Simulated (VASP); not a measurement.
# CaGaH (P4/nmm) in VASP: single point with r2SCAN

Aim: the single point of CaGaH with r2SCAN.

Program: VASP 6.6.1. These are calculated values, not measurements. Logs are shortened: lines on timing, memory, paths and dates and some standing lists are left out, and cuts for length are marked.

**1. The cell of the first run**

It takes space group P4/nmm (No. 129, tetragonal). Conventional cell: a = 3.478 Å, b = 3.478 Å, c = 7.364 Å, α = 90.00°, β = 90.00°, γ = 90.00°. Within 2.4 Å of Ga (site symmetry 4mm) lie 1 H at 1.81 Å. Ca (site symmetry 4mm) has 5 H at 2.36 to 2.46 Å and 5 Ga at 3.14 to 3.19 Å and 8 Ca at 3.31 to 3.48 Å within 3.5 Å. Within 2.5 Å of H (site symmetry 4mm) lie 1 Ga at 1.81 Å and 5 Ca at 2.36 to 2.46 Å.

**2. Single point, r2SCAN**

POSCAR reads:

```
CaGaH
1.0
    3.4781680000      0.0000000000      0.0000000000
    0.0000000000      3.4781680000      0.0000000000
    0.0000000000      0.0000000000      7.3635840000
Ga Ca H
2 2 2
Direct
    0.0000000000      0.5000000000      0.0839000000
    0.5000000000      0.0000000000      0.9161000000
    0.0000000000      0.5000000000      0.6503000000
    0.5000000000      0.0000000000      0.3497000000
    0.0000000000      0.5000000000      0.3300000000
    0.5000000000      0.0000000000      0.6700000000
```

INCAR.step1 reads:

```
SYSTEM = CaGaH
PREC = Accurate ; ENCUT = 520
ISMEAR = -1 ; SIGMA = 0.1
LREAL = .False. ; LASPH = .True.
NELM = 80 ; NBANDS = 33
GGA = PE ; ALGO = Normal
EDIFF = 1E-4 ; LWAVE = .True.
LCHARG = .False.
```

INCAR.step2 reads:

```
SYSTEM = CaGaH
PREC = Accurate ; ENCUT = 520
EDIFF = 1E-6 ; ISMEAR = -1
SIGMA = 0.1 ; LREAL = .False.
LASPH = .True. ; NELM = 80
ALGO = Normal ; ISIF = 2
LWAVE = .False. ; LCHARG = .False.
METAGGA = R2SCAN ; LMIXTAU = .True.
NBANDS = 33 ; ISTART = 1
```

KPOINTS reads:

```
Automatic mesh
0
Gamma
  5 5 3
  0 0 0
```

Potentials or basis: VASP PAW PBE potentials, release 64 (Ga_d, Ca_sv, H).

Started as:

```bash
cat potpaw_PBE.64/Ga_d/POTCAR potpaw_PBE.64/Ca_sv/POTCAR potpaw_PBE.64/H/POTCAR > POTCAR
cp INCAR.step1 INCAR
mpirun -np 1 vasp_std > vasp.out
cp INCAR.step2 INCAR
mpirun -np 1 vasp_std > vasp.out
```

OUTCAR:

```text
SYSTEM = CaGaH
   PREC = Accurate
   ENCUT = 520
   EDIFF = 1E-6
   ISMEAR = -1
   LREAL = .False.
   LASPH = .True.
   NELM = 80
   ISIF = 2
   METAGGA = R2SCAN
   ISTART = 1

 ion  position               nearest neighbor table
   1  0.000  0.500  0.084-   5 1.81   2 2.75   2 2.75   2 2.75   2 2.75
   2  0.500  0.000  0.916-   6 1.81   1 2.75   1 2.75   1 2.75   1 2.75
   3  0.000  0.500  0.650-
   4  0.500  0.000  0.350-
   5  0.000  0.500  0.330-   1 1.81
   6  0.500  0.000  0.670-   2 1.81

  LATTYP: Found a simple tetragonal cell.
 ALAT       =     3.4781680000
 C/A-ratio  =     2.1170869262

  Lattice vectors:

 A1 = (   3.4781680000,   0.0000000000,   0.0000000000)
 A2 = (   0.0000000000,   3.4781680000,   0.0000000000)
 A3 = (   0.0000000000,   0.0000000000,   7.3635840000)

Analysis of symmetry for initial positions (statically):
=====================================================================
 Subroutine PRICEL returns:
 Original cell was already a primitive cell.

 Routine SETGRP: Setting up the symmetry group for a
 simple tetragonal supercell.

 Subroutine GETGRP returns: Found 16 space group operations
 (whereof  8 operations were pure point group operations)
 out of a pool of 16 trial point group operations.

The static configuration has the point symmetry D_2d.
 The point group associated with its full space group is D_4h.

Analysis of symmetry for dynamics (positions and initial velocities):
=====================================================================
 Subroutine PRICEL returns:
 Original cell was already a primitive cell.

 Routine SETGRP: Setting up the symmetry group for a
 simple tetragonal supercell.

 Subroutine GETGRP returns: Found 16 space group operations
 (whereof  8 operations were pure point group operations)
 out of a pool of 16 trial point group operations.

The dynamic configuration has the point symmetry D_2d.
 The point group associated with its full space group is D_4h.

 Subroutine INISYM returns: Found 16 space group operations
 (whereof  8 operations are pure point group operations),
 and found     1 'primitive' translations

----------------------------------------------------------------------------------------

                                     Primitive cell

  volume of cell :      89.0821

  direct lattice vectors                    reciprocal lattice vectors
     3.478168000  0.000000000  0.000000000     0.287507676  0.000000000  0.000000000
     0.000000000  3.478168000  0.000000000     0.000000000  0.287507676  0.000000000
     0.000000000  0.000000000  7.363584000     0.000000000  0.000000000  0.135803435

  length of vectors
     3.478168000  3.478168000  7.363584000     0.287507676  0.287507676  0.135803435

  position of ions in fractional coordinates (direct lattice)
     0.000000000  0.500000000  0.083900000
     0.500000000  0.000000000  0.916100000
     0.000000000  0.500000000  0.650300000
     0.500000000  0.000000000  0.349700000
     0.000000000  0.500000000  0.330000000
     0.500000000  0.000000000  0.670000000

  ion indices of the primitive-cell ions
   primitive index   ion index
                 1           1
                 2           2
                 3           3
                 4           4
                 5           5
                 6           6

----------------------------------------------------------------------------------------

 KPOINTS: Automatic mesh

Automatic generation of k-mesh.
 Grid dimensions read from file:
 generate k-points for:    5    5    3

 Generating k-lattice:

  Cartesian coordinates                     Fractional coordinates (reciprocal lattice)
     0.057501535  0.000000000  0.000000000     0.200000000  0.000000000  0.000000000
     0.000000000  0.057501535  0.000000000     0.000000000  0.200000000  0.000000000
     0.000000000  0.000000000  0.045267812     0.000000000  0.000000000  0.333333333

  Length of vectors
     0.057501535  0.057501535  0.045267812

  Shift w.r.t. Gamma in fractional coordinates (k-lattice)
     0.000000000  0.000000000  0.000000000

 Subroutine IBZKPT returns following result:
 ===========================================

 Found     12 irreducible k-points:

 Following reciprocal coordinates:
            Coordinates               Weight
  0.000000  0.000000  0.000000      1.000000
  0.200000  0.000000  0.000000      4.000000
  0.400000  0.000000  0.000000      4.000000
  0.200000  0.200000  0.000000      4.000000
  0.400000  0.200000  0.000000      8.000000
  0.400000  0.400000  0.000000      4.000000
  0.000000  0.000000  0.333333      2.000000
  0.200000  0.000000  0.333333      8.000000
  0.400000  0.000000  0.333333      8.000000
  0.200000  0.200000  0.333333      8.000000
  0.400000  0.200000  0.333333     16.000000
  0.400000  0.400000  0.333333      8.000000
   k-points           NKPTS =     12   k-points in BZ     NKDIM =     12   number of bands    NBANDS=     33
   number of dos      NEDOS =    301   number of ions     NIONS =      6
   total plane-waves  NPLWV =  43904
   dimension x,y,z NGX =    28 NGY =   28 NGZ =   56
   dimension x,y,z NGXF=    56 NGYF=   56 NGZF=  112
   ions per type =               2   2   2
   NGX,Y,Z   is equivalent  to a cutoff of  13.38, 13.38, 12.64 a.u.
   NGXF,Y,Z  is equivalent  to a cutoff of  26.77, 26.77, 25.29 a.u.
 SYSTEM =  CaGaH
   PREC   = accura    normal or accurate (medium, high low for compatibility)
   ISTART =      1    job   : 0-new  1-cont  2-samecut
   ICHARG =      0    charge: 1-file 2-atom 10-const
   ISPIN  =      1    spin polarized calculation?
   LNONCOLLINEAR =      F non collinear calculations
   LSORBIT =      F    spin-orbit coupling
   LASPH  =      T    aspherical Exc in radial PAW
   ENCUT  =  520.0 eV  38.22 Ry    6.18 a.u.   6.47  6.47 13.69*2*pi/ulx,y,z
   NELM   =     80;   NELMIN=  2; NELMDL=  0     # of ELM steps
   EDIFF  = 0.1E-05   stopping-criterion for ELM
   LREAL  =      F    real-space projection
   EDIFFG = 0.1E-04   stopping-criterion for IOM
   NSW    =      0    number of steps for IOM
   IBRION =     -1    ionic relax: 0-MD 1-quasi-New 2-CG
   NFREE  =      0    steps in history (QN), initial steepest desc. (CG)
   ISIF   =      2    stress and relaxation
   ISYM   =      2    0-nonsym 1-usesym 2-fastsym
   POTIM  = 0.5000    time-step for ionic-motion
   TEBEG  =    0.0;   TEEND  =   0.0 temperature during run
   PSTRESS=    0.0 pullay stress
   NELECT =      48.0000    total number of electrons
   NUPDOWN=      -1.0000    fix difference up-down
   EMIN   =  10.00;   EMAX   =-10.00  energy-range for DOS
   EFERMI =   0.00;   METHOD = LEGACY
   ISMEAR =    -1;   SIGMA  =   0.10  broadening in eV -4-tet -1-fermi 0-gaus
   EFERMI_NEDOS =   21; number of points for ismear=-14 and -15
   IALGO  =     38    algorithm
   IMIX   =      4    mixing-type and parameters
     AMIX     =   0.40;   BMIX     =  1.00
     AMIX_MAG =   1.60;   BMIX_MAG =  1.00
  volume/ion in A,a.u.               =      14.85       100.19
  Fermi-wavevector in a.u.,A,eV,Ry     =   1.332166  2.517429 24.145813  1.774667
  Thomas-Fermi vector in A             =   2.461122
   LORBIT       =      0    0 simple, 1 ext, 2 COOP (PROOUT), +10 PAW based schemes
   METAGGA = R2SCAN    functional components
   LHFCALC =     F    Hartree Fock is set to
   AEXX    =    0.0000 exact exchange contribution
   IVDW    =     0    specifies the selected vdW correction
   LEPSILON=     F    determine dielectric tensor
   LRPA    =     F    only Hartree local field effects (RPA)
 non-spin polarized calculation
  energy-cutoff  :      520.00
  volume of cell :       89.08
 maximum number of plane-waves:      2432
 NGX is ok and might be reduce to    28

 number of electron      48.0000001 magnetization

 Free energy of the ion-electron system (eV)
  ---------------------------------------------------
  ext. energy  EPLUGINS =         0.00000000
  ---------------------------------------------------
  free energy    TOTEN  =       -43.92978653 eV

  energy without entropy =      -43.81625050  energy(sigma->0) =      -43.87301852

 E-fermi :   5.4430     XC(G=0): -11.1859

 val. band max:        5.4059031397   @ k =   0.4000   0.4000   0.3333
 cond. band min:       5.5344872486   @ k =   0.2000   0.0000   0.0000
 fundamental gap:      0.1285841089
 Fermi energy:         5.4430151190

 k-point     1 :       0.0000    0.0000    0.0000
  band No.  band energies     occupation
      1     -37.5718      2.00000
      2     -37.4880      2.00000
      3     -17.8554      2.00000
      4     -17.7396      2.00000
      5     -17.7396      2.00000
      6     -17.5862      2.00000
[... 25 lines left out ...]
     32       9.6304      0.00000
     33       9.9795      0.00000

 k-point     2 :       0.2000    0.0000    0.0000
  band No.  band energies     occupation
      1     -37.5556      2.00000
      2     -37.4878      2.00000
      3     -17.8722      2.00000
      4     -17.8625      2.00000
      5     -17.7156      2.00000
      6     -17.6462      2.00000
[... 25 lines left out ...]
     32      10.4413      0.00000
     33      10.8105      0.00000

 k-point     3 :       0.4000    0.0000    0.0000
  band No.  band energies     occupation
      1     -37.5214      2.00000
      2     -37.4954      2.00000
      3     -18.0178      2.00000
      4     -17.9976      2.00000
      5     -17.6618      2.00000
      6     -17.6219      2.00000
[... 25 lines left out ...]
     32      10.3301      0.00000
     33      10.8436      0.00000

 k-point     4 :       0.2000    0.2000    0.0000
  band No.  band energies     occupation
      1     -37.5412      2.00000
      2     -37.4861      2.00000
      3     -17.8815      2.00000
      4     -17.8378      2.00000
      5     -17.8220      2.00000
      6     -17.6517      2.00000
[... 25 lines left out ...]
     32      10.2927      0.00000
     33      10.4462      0.00000

 k-point     5 :       0.4000    0.2000    0.0000
  band No.  band energies     occupation
      1     -37.5111      2.00000
      2     -37.4900      2.00000
      3     -17.9868      2.00000
      4     -17.9808      2.00000
      5     -17.7523      2.00000
      6     -17.6863      2.00000
[... 25 lines left out ...]
     32      10.5820      0.00000
     33      10.7835      0.00000

 k-point     6 :       0.4000    0.4000    0.0000
  band No.  band energies     occupation
      1     -37.4919      2.00000
      2     -37.4839      2.00000
      3     -18.0003      2.00000
      4     -17.9935      2.00000
      5     -17.8004      2.00000
      6     -17.7509      2.00000
[... 25 lines left out ...]
     32      10.4591      0.00000
     33      10.9745      0.00000

 k-point     7 :       0.0000    0.0000    0.3333
  band No.  band energies     occupation
      1     -37.5717      2.00000
      2     -37.4881      2.00000
      3     -17.8515      2.00000
      4     -17.7397      2.00000
      5     -17.7397      2.00000
      6     -17.5862      2.00000
[... 25 lines left out ...]
     32      10.6972      0.00000
     33      10.8522      0.00000

 k-point     8 :       0.2000    0.0000    0.3333
  band No.  band energies     occupation
      1     -37.5556      2.00000
      2     -37.4878      2.00000
      3     -17.8712      2.00000
      4     -17.8638      2.00000
      5     -17.7156      2.00000
      6     -17.6439      2.00000
[... 25 lines left out ...]
     32      10.0860      0.00000
     33      10.2190      0.00000

 k-point     9 :       0.4000    0.0000    0.3333
  band No.  band energies     occupation
      1     -37.5214      2.00000
      2     -37.4954      2.00000
      3     -18.0194      2.00000
      4     -17.9988      2.00000
      5     -17.6618      2.00000
      6     -17.6194      2.00000
[... 25 lines left out ...]
     32      10.4699      0.00000
     33      10.7237      0.00000

 k-point    10 :       0.2000    0.2000    0.3333
  band No.  band energies     occupation
      1     -37.5411      2.00000
      2     -37.4862      2.00000
      3     -17.8816      2.00000
      4     -17.8378      2.00000
      5     -17.8239      2.00000
      6     -17.6494      2.00000
[... 25 lines left out ...]
     32      10.6122      0.00000
     33      10.7540      0.00000

 k-point    11 :       0.4000    0.2000    0.3333
  band No.  band energies     occupation
      1     -37.5111      2.00000
      2     -37.4901      2.00000
      3     -17.9878      2.00000
      4     -17.9817      2.00000
      5     -17.7528      2.00000
      6     -17.6863      2.00000
[... 25 lines left out ...]
     32      10.1744      0.00000
     33      10.6050      0.00000

 k-point    12 :       0.4000    0.4000    0.3333
  band No.  band energies     occupation
      1     -37.4919      2.00000
      2     -37.4839      2.00000
      3     -18.0006      2.00000
      4     -17.9935      2.00000
      5     -17.8011      2.00000
      6     -17.7509      2.00000
[... 25 lines left out ...]
     32       9.9479      0.00000
     33      10.9067      0.00000

------------------------ aborting loop because EDIFF is reached ----------------------------------------

  FORCE on cell =-STRESS in cart. coord.  units (eV):
  Direction    XX          YY          ZZ          XY          YZ          ZX
  --------------------------------------------------------------------------------------
  -------------------------------------------------------------------------------------
  Total        2.4969844      2.4969844     10.2642092      0.0000000      0.0000000     -0.0000000
  in kB       44.9092770     44.9092770    184.6059624      0.0000000      0.0000000     -0.0000000
  external PRESSURE =      91.4748388 kB  Pullay stress =       0.0000000 kB

 VOLUME and BASIS-vectors are now :
 -----------------------------------------------------------------------------
  energy-cutoff  :      520.00
  volume of cell :       89.08
      direct lattice vectors                 reciprocal lattice vectors
     3.478168000  0.000000000  0.000000000     0.287507676  0.000000000  0.000000000
     0.000000000  3.478168000  0.000000000     0.000000000  0.287507676  0.000000000
     0.000000000  0.000000000  7.363584000     0.000000000  0.000000000  0.135803435

 POSITION                                       TOTAL-FORCE (eV/Angst)
 -----------------------------------------------------------------------------------
      0.00000      1.73908      0.61780         0.000000      0.000000     -1.551132
      1.73908      0.00000      6.74578        -0.000000      0.000000      1.551132
      0.00000      1.73908      4.78854         0.000000      0.000000      1.537348
      1.73908      0.00000      2.57505        -0.000000     -0.000000     -1.537348
      0.00000      1.73908      2.42998        -0.000000      0.000000      1.049793
      1.73908      0.00000      4.93360        -0.000000      0.000000     -1.049793
 -----------------------------------------------------------------------------------
    total drift:                                0.000000      0.000000     -0.000000

  FREE ENERGIE OF THE ION-ELECTRON SYSTEM (eV)
  ---------------------------------------------------
  free  energy   TOTEN  =       -43.9297865264 eV

  energy  without entropy=      -43.8162505039  energy(sigma->0) =      -43.87301852
```

Wall time 2.2 min (1 thread of AMD EPYC 7R13 (Zen 3), shared host); peak memory 0.2 GiB.

Results:

```
Free energy            : -43.9298 eV
Pressure               : 9.1 GPa
Largest force          : 1.551 eV/Å
Band gap on the k mesh : zero (bands 24 and 25 overlap by 1.56 eV)
```

Forces on the atoms (eV/Å):
```
Ga   0.000  0.000 -1.551
Ga   0.000  0.000  1.551
Ca   0.000  0.000  1.537
Ca   0.000  0.000 -1.537
H    0.000  0.000  1.050
H    0.000  0.000 -1.050
```

Stress tensor (GPa, compression positive):
```
 4.49  0.00  0.00
 0.00  4.49  0.00
 0.00  0.00 18.46
```

Caveat: the k points lie up to 0.36 Å⁻¹ apart, too coarse for converged energies and pressures of a metal; the PAW data sets were made with another functional, which shifts forces and pressure a little.

The gap in the log of VASP goes by the Fermi energy; the results here count the filled bands.